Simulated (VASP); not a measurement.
# MgTi6O16 (a cell with a defect) in VASP: notebook

The runs below take MgTi6O16 (a cell with a defect) through single point, with PBE0, PBE.

All numbers are computed with VASP 6.6.1; they aren't measurements. Logs are shortened: lines on timing, memory, paths and dates and some standing lists are left out, and cuts for length are marked.

## 1. The cell of the first run

The cell holds a defect, 23 atoms: a = 6.567 Å, b = 6.567 Å, c = 5.927 Å, α = 90.00°, β = 90.00°, γ = 90.00°.

## 2. Single point, PBE0

The input, POSCAR:

```
MgTi6O16
1.0
    4.6435389800      4.6435389800      0.0000000000
   -4.6435389800      4.6435389800      0.0000000000
    0.0000000000      0.0000000000      5.9273749100
Ti O Mg
6 16 1
Direct
    0.0308945200      0.4929308100     -0.0407537800
    0.4994162500     -0.0086516700     -0.0207773200
   -0.0016076300     -0.0309992100      0.2136979100
   -0.0374189200      0.5159068800      0.4734404400
    0.5027451300     -0.0283353500      0.4880315200
    0.0037114600      0.0418088700      0.7121540900
    0.1763572000      0.5281232300      0.2699354000
    0.7103678100     -0.0351234100      0.2612890500
    0.0063362200      0.1946486700      0.0287128000
    0.4776210800      0.7329318500      0.0051246800
    0.0104293800      0.7984576900     -0.0180622800
    0.4806058800      0.2603571700      0.1306036200
    0.2768045500     -0.0401218600      0.2951525400
    0.7874983000      0.5292968100      0.2550342100
    0.2090089000      0.4752454000      0.7516369100
    0.7020739700      0.0382450700      0.7692458500
   -0.0147252600      0.2115044600      0.4819206500
    0.5109521900      0.7158882900      0.5314823800
   -0.0124527300      0.8135922300      0.5409334900
    0.4952899500      0.2701787500      0.3761845300
    0.2961441600      0.0425228700      0.7612481700
    0.8182639500      0.4868555200      0.7643034800
    0.4795872200      0.5492754300      0.2606841000
```

The input, INCAR.step1:

```
SYSTEM = MgTi6O16
PREC = Accurate
ENCUT = 520
EDIFF = 1E-5
ISMEAR = -1
SIGMA = 0.01
LREAL = .False.
LASPH = .True.
NELM = 120
ALGO = Normal
ISIF = 2
LWAVE = .True.
LCHARG = .False.
GGA = PE
NELECT = 174.0
NBANDS = 102
GGA_COMPAT = .False.
```

The input, INCAR.step2:

```
SYSTEM = MgTi6O16
PREC = Accurate
ENCUT = 520
EDIFF = 1E-6
ISMEAR = -1
SIGMA = 0.01
LREAL = .False.
LASPH = .True.
NELM = 120
ALGO = Normal
ISIF = 2
LWAVE = .False.
LCHARG = .False.
GGA = PE
LHFCALC = .True.
AEXX = 0.25
PRECFOCK = Fast
ISTART = 1
NELECT = 174.0
NBANDS = 102
GGA_COMPAT = .False.
```

The input, KPOINTS:

```
Automatic mesh
0
Gamma
  1 1 1
  0 0 0
```

Potentials or basis: VASP PAW PBE potentials, release 64 (Ti_sv, O, Mg).

Launch:

```bash
> cat potpaw_PBE.64/Ti_sv/POTCAR potpaw_PBE.64/O/POTCAR potpaw_PBE.64/Mg/POTCAR > POTCAR
> cp INCAR.step1 INCAR
> mpirun -np 1 vasp_gam > vasp.out
> cp INCAR.step2 INCAR
> mpirun -np 1 vasp_gam > vasp.out
```

OUTCAR:

```text
SYSTEM = MgTi6O16
   PREC = Accurate
   ENCUT = 520
   EDIFF = 1E-6
   ISMEAR = -1
   LREAL = .False.
   LASPH = .True.
   NELM = 120
   ISIF = 2
   GGA = PE
   LHFCALC = .True.
   AEXX = 0.25
   PRECFOCK = Fast
   ISTART = 1
   NELECT = 174.0

 ion  position               nearest neighbor table
   1  0.031  0.493  0.959-  15 1.70  22 1.81   9 2.01  11 2.02   7 2.09  14 2.38   4 2.92
   2  0.499  0.991  0.979-  10 1.71  16 1.85  21 1.89  12 1.99   8 2.18  13 2.38   5 2.91
   3  0.998  0.969  0.214-  11 1.77   9 1.84  13 1.89   8 1.91  19 2.19  17 2.25
   4  0.963  0.516  0.473-  14 1.73   7 1.85  22 1.98  19 2.00  17 2.01  15 2.33   1 2.92
   5  0.503  0.972  0.488-  18 1.70  13 1.87   8 1.92  20 2.07  21 2.16  16 2.16   2 2.91  23 3.09

   6  0.004  0.042  0.712-  17 1.77  19 1.81  21 1.94  16 2.01   9 2.13  11 2.26
   7  0.176  0.528  0.270-   4 1.85  23 2.00   1 2.09
   8  0.710  0.965  0.261-   3 1.91   5 1.92   2 2.18
   9  0.006  0.195  0.029-   3 1.84   1 2.01   6 2.13
  10  0.478  0.733  0.005-   2 1.71  23 1.94
  11  0.010  0.798  0.982-   3 1.77   1 2.02   6 2.26
  12  0.481  0.260  0.131-  20 1.46   2 1.99  23 2.05
  13  0.277  0.960  0.295-   5 1.87   3 1.89   2 2.38
  14  0.787  0.529  0.255-   4 1.73  23 2.03   1 2.38
  15  0.209  0.475  0.752-   1 1.70   4 2.33
  16  0.702  0.038  0.769-   2 1.85   6 2.01   5 2.16
  17  0.985  0.212  0.482-   6 1.77   4 2.01   3 2.25
  18  0.511  0.716  0.531-   5 1.70  23 1.95
  19  0.988  0.814  0.541-   6 1.81   4 2.00   3 2.19
  20  0.495  0.270  0.376-  12 1.46  23 1.96   5 2.07
  21  0.296  0.043  0.761-   2 1.89   6 1.94   5 2.16
  22  0.818  0.487  0.764-   1 1.81   4 1.98
  23  0.480  0.549  0.261-  10 1.94  18 1.95  20 1.96   7 2.00  14 2.03  12 2.05   5 3.09

  LATTYP: Found a simple tetragonal cell.
 ALAT       =     6.5669558029
 C/A-ratio  =     0.9026061828

  Lattice vectors:

 A1 = (   4.6435389800,   4.6435389800,   0.0000000000)
 A2 = (  -4.6435389800,   4.6435389800,   0.0000000000)
 A3 = (   0.0000000000,   0.0000000000,   5.9273749100)

Analysis of symmetry for initial positions (statically):
=====================================================================
 Subroutine PRICEL returns:
 Original cell was already a primitive cell.

 Routine SETGRP: Setting up the symmetry group for a
 simple tetragonal supercell.

 Subroutine GETGRP returns: Found  1 space group operations
 (whereof  1 operations were pure point group operations)
 out of a pool of 16 trial point group operations.

The static configuration has the point symmetry C_1 .

Analysis of symmetry for dynamics (positions and initial velocities):
=====================================================================
[... 145 lines left out ...]
   IALGO  =     38    algorithm
   IMIX   =      1    mixing-type and parameters
     AMIX     =   0.40;   BMIX     =  1.00
     AMIX_MAG =   1.60;   BMIX_MAG =  1.00
  volume/ion in A,a.u.               =      11.11        75.00
  Fermi-wavevector in a.u.,A,eV,Ry     =   1.440106  2.721405 28.217185  2.073905
  Thomas-Fermi vector in A             =   2.558887
   LORBIT       =      0    0 simple, 1 ext, 2 COOP (PROOUT), +10 PAW based schemes
   GGA     = PE    functional components
   LHFCALC =     T    Hartree Fock is set to
   PRECFOCK=fast      Normal, Fast or Accurate (Low or Medium for compatibility)
   ENCUT4O =  -1.0   cutoff for four orbital integrals eV
   NKREDX  =     1    reduce k-point grid by
   NKREDY  =     1    reduce k-point grid by
   NKREDZ  =     1    reduce k-point grid by
   AEXX    =    0.2500 exact exchange contribution
   HFSCREEN=    0.0000 screening length (either q_TF or 0.3 A-1)
   HFSCREENC=   0.0000 screening length for correlation (either q_TF or 0.3 A-1)
   ENCUTFOCK=  -1.0 apply spherical cutoff to Coloumb kernel
   IVDW    =     0    specifies the selected vdW correction
   LEPSILON=     F    determine dielectric tensor
   LRPA    =     F    only Hartree local field effects (RPA)
 non-spin polarized calculation
  energy-cutoff  :      520.00
  volume of cell :      255.62
 maximum number of plane-waves:      3432
 NGX is ok and might be reduce to    50
  NGX = 28; NGY = 28; NGZ = 24

 number of electron     173.9999992 magnetization

 Free energy of the ion-electron system (eV)
  ---------------------------------------------------
  ext. energy  EPLUGINS =         0.00000000
  ---------------------------------------------------
  free energy    TOTEN  =      -230.56209465 eV

  energy without entropy =     -230.56209465  energy(sigma->0) =     -230.56209465

 E-fermi :   2.6746     XC(G=0):  -8.5461

 val. band max:        2.2732066709   @ k =   0.0000   0.0000   0.0000
 cond. band min:       6.8610736364   @ k =   0.0000   0.0000   0.0000
 fundamental gap:      4.5878669655
 Fermi energy:         2.6745697888

 k-point     1 :       0.0000    0.0000    0.0000
  band No.  band energies     occupation
      1     -59.3485      2.00000
      2     -59.0182      2.00000
      3     -58.4858      2.00000
      4     -58.4296      2.00000
      5     -58.4193      2.00000
      6     -58.0433      2.00000
[... 91 lines left out ...]
     98       8.4653      0.00000
     99       8.4738      0.00000
 [bands above 99 left out]

------------------------ aborting loop because EDIFF is reached ----------------------------------------

  FORCE on cell =-STRESS in cart. coord.  units (eV):
  Direction    XX          YY          ZZ          XY          YZ          ZX
  --------------------------------------------------------------------------------------
  -------------------------------------------------------------------------------------
  Total       39.5729951     40.1847602     37.0412044     -3.9148618     -0.8512191     -1.0253118
  in kB      248.0383991    251.8728632    232.1694633    -24.5378456     -5.3353306     -6.4265215
  external PRESSURE =     244.0269085 kB  Pullay stress =       0.0000000 kB

 VOLUME and BASIS-vectors are now :
 -----------------------------------------------------------------------------
  energy-cutoff  :      520.00
  volume of cell :      255.62
      direct lattice vectors                 reciprocal lattice vectors
     4.643538980  4.643538980  0.000000000     0.107676495  0.107676495  0.000000000
    -4.643538980  4.643538980  0.000000000    -0.107676495  0.107676495  0.000000000
     0.000000000  0.000000000  5.927374910     0.000000000  0.000000000  0.168708748

 POSITION                                       TOTAL-FORCE (eV/Angst)
 -----------------------------------------------------------------------------------
     -2.14548      2.43240      5.68581        -0.001472      0.107433     -0.186307
     -2.28431      6.92242      5.80422         0.284168     -0.328841      0.217223
      0.13648      9.13567      1.26667         0.050984      0.087354     -0.076094
      2.07415      6.86542      2.80626        -0.030740     -0.074355     -0.122811
     -2.17745      6.84648      2.89275         0.322055     -0.394074     -0.071109
     -0.17691      0.21138      4.22120         0.062954     -0.110673     -0.114095
[... 15 lines left out ...]
      1.53891      6.06037      4.53031         0.431766      0.414821     -0.086574
     -0.32360      4.77756      1.54517         0.054855     -0.058624     -0.000685
 -----------------------------------------------------------------------------------
    total drift:                                0.000224      0.001723     -0.011659

  FREE ENERGIE OF THE ION-ELECTRON SYSTEM (eV)
  ---------------------------------------------------
  free  energy   TOTEN  =      -230.5620946524 eV

  energy  without entropy=     -230.5620946524  energy(sigma->0) =     -230.56209465
```

OUTCAR.step1:

```text
SYSTEM = MgTi6O16
   PREC = Accurate
   ENCUT = 520
   EDIFF = 1E-5
   ISMEAR = -1
   LREAL = .False.
   LASPH = .True.
[... 369 lines left out ...]
     -0.17691      0.21138      4.22120         0.008259     -0.010951      0.096971
[... 15 lines left out ...]
      1.53891      6.06037      4.53031        -0.046540     -0.047914     -0.018333
     -0.32360      4.77756      1.54517        -0.001249     -0.006929     -0.007267
 -----------------------------------------------------------------------------------
    total drift:                                0.001106     -0.001054     -0.000461

  FREE ENERGIE OF THE ION-ELECTRON SYSTEM (eV)
  ---------------------------------------------------
  free  energy   TOTEN  =      -167.2255990525 eV

  energy  without entropy=     -167.2255990525  energy(sigma->0) =     -167.22559905
```

It took 7.8 min on 1 thread of Intel Xeon 8481C, shared host; peak memory 0.36 GiB.

Results:

| Item | Value |
| --- | --- |
| Free energy | -230.5621 eV |
| Largest force | 0.783 eV/Å |

Forces in eV/Å, atoms in the order of the input:
```
Ti  -0.001  0.107 -0.186
Ti   0.284 -0.329  0.217
Ti   0.051  0.087 -0.076
Ti  -0.031 -0.074 -0.123
Ti   0.322 -0.394 -0.071
Ti   0.063 -0.111 -0.114
O   -0.246 -0.277 -0.056
O   -0.068  0.022 -0.038
O    0.214 -0.231 -0.097
O   -0.430  0.531  0.045
O   -0.259  0.213  0.243
O    0.102 -0.053  0.249
O   -0.057  0.051 -0.094
O    0.333  0.294  0.311
O   -0.479 -0.440  0.314
O   -0.018 -0.176 -0.069
O    0.229 -0.183  0.269
O   -0.545  0.506 -0.247
O   -0.218  0.219 -0.057
O    0.100 -0.118 -0.282
O    0.168 -0.001 -0.051
O    0.432  0.415 -0.087
Mg   0.055 -0.059 -0.001
```

Caveat: the k points lie up to 1.06 Å⁻¹ apart, too coarse for converged energies, forces and pressures; the cell carries a net charge on a neutralising background, which shifts energy and pressure; the cell is charged against a uniform background, so pressure and absolute levels hang on convention; the PAW data sets were made with another functional, which shifts forces and pressure a little.

## 3. Single point, PBE

The input, INCAR:

```
  PREC = Accurate
  ENCUT = 520
  EDIFF = 1E-6
  ISMEAR = -1
  SIGMA = 0.01
  LREAL = False
  LASPH = True
  NELM = 120
  ALGO = Normal
  ISIF = 2
  LWAVE = False
  LCHARG = False
  GGA = PE
  NELECT = 174.0
  NBANDS = 102
  GGA_COMPAT = False
```

The input, KPOINTS:

```
regular mesh
0
Gamma
  1 1 1
```

The input, POSCAR:

```
MgTi6O16
1.0
    4.6435389800      4.6435389800      0.0000000000
   -4.6435389800      4.6435389800      0.0000000000
    0.0000000000      0.0000000000      5.9273749100
Ti O Mg
6 16 1
Direct
    0.0328750336      0.4875172815     -0.0289450225
    0.4915200475      0.0312097089     -0.0137452078
   -0.0092954964     -0.0383479068      0.2101424355
   -0.0358231083      0.5100534334      0.4570065233
    0.4948559730      0.0118997601      0.4774201131
   -0.0041203487      0.0339779639      0.7116519647
    0.1767900525      0.5162488159      0.2618331088
    0.6985987442     -0.0389059941      0.2594266473
    0.0080160843      0.1896445801      0.0386456068
    0.5009013621      0.7330419783     -0.1261398193
    0.0092784835      0.7915725518     -0.0199191045
    0.4830590439      0.2871311096      0.0288222025
    0.2930500866     -0.0357370748      0.2668744637
    0.7859718667      0.5273777200      0.2495576916
    0.2078065898      0.4747168075      0.7523952960
    0.7182174015      0.0437787862      0.7937697668
   -0.0151113193      0.2045612202      0.4797160705
    0.5158228477      0.7427228489      0.6283169289
   -0.0118384922      0.8084401824      0.5264586849
    0.5169784318      0.2703783699      0.5028919286
    0.2844333827      0.0373207807      0.7588224245
    0.8189033227      0.4744040073      0.7679666073
    0.5157668559      0.4538263831      0.7585629504
```

Potentials or basis: VASP PAW PBE potentials, release 64 (Ti_sv, O, Mg).

Launch:

```bash
> cat potpaw_PBE.64/Ti_sv/POTCAR potpaw_PBE.64/O/POTCAR potpaw_PBE.64/Mg/POTCAR > POTCAR
> mpirun -np 1 vasp_gam > vasp.out
```

It took 60 s on 1 thread of Intel Xeon 8481C, shared host; peak memory 0.32 GiB.

The run converged. Its results:

* Free energy: -167.2259 eV
* Largest force: 0.233 eV/Å

Forces on the atoms (eV/Å):
```
Ti  -0.030 -0.031  0.061
Ti   0.105 -0.117  0.026
Ti  -0.008  0.005  0.078
Ti   0.060  0.052  0.146
Ti   0.106 -0.091  0.013
Ti   0.027  0.001  0.064
O    0.042  0.046  0.000
O    0.011  0.004 -0.011
O   -0.025  0.029 -0.024
O    0.000 -0.023  0.232
O    0.030 -0.028 -0.074
O   -0.112  0.106 -0.001
O   -0.029 -0.022 -0.021
O   -0.091 -0.075 -0.112
O    0.076  0.065 -0.069
O   -0.020 -0.002 -0.013
O   -0.035  0.027 -0.059
O    0.024  0.003 -0.220
O    0.021 -0.026 -0.006
O   -0.100  0.114  0.036
O    0.002  0.014 -0.010
O   -0.046 -0.057 -0.024
Mg  -0.007  0.007 -0.014
```

Levels at points of the mesh, in eV from the Fermi level:
| k point | band 85 | band 86 | band 87 | band 88 | band 89 | band 90 |
| --- | --- | --- | --- | --- | --- | --- |
| (0.00, 0.00, 0.00) | -1.06 | -0.88 | -0.36 | 1.64 | 1.83 | 2.03 |

Caveat: the k points lie up to 1.06 Å⁻¹ apart, too coarse for converged energies, forces and pressures; the cell carries a net charge on a neutralising background, which shifts energy and pressure; the cell is charged against a uniform background, so pressure and absolute levels hang on convention.

(Part 1 of 2 ends here.)
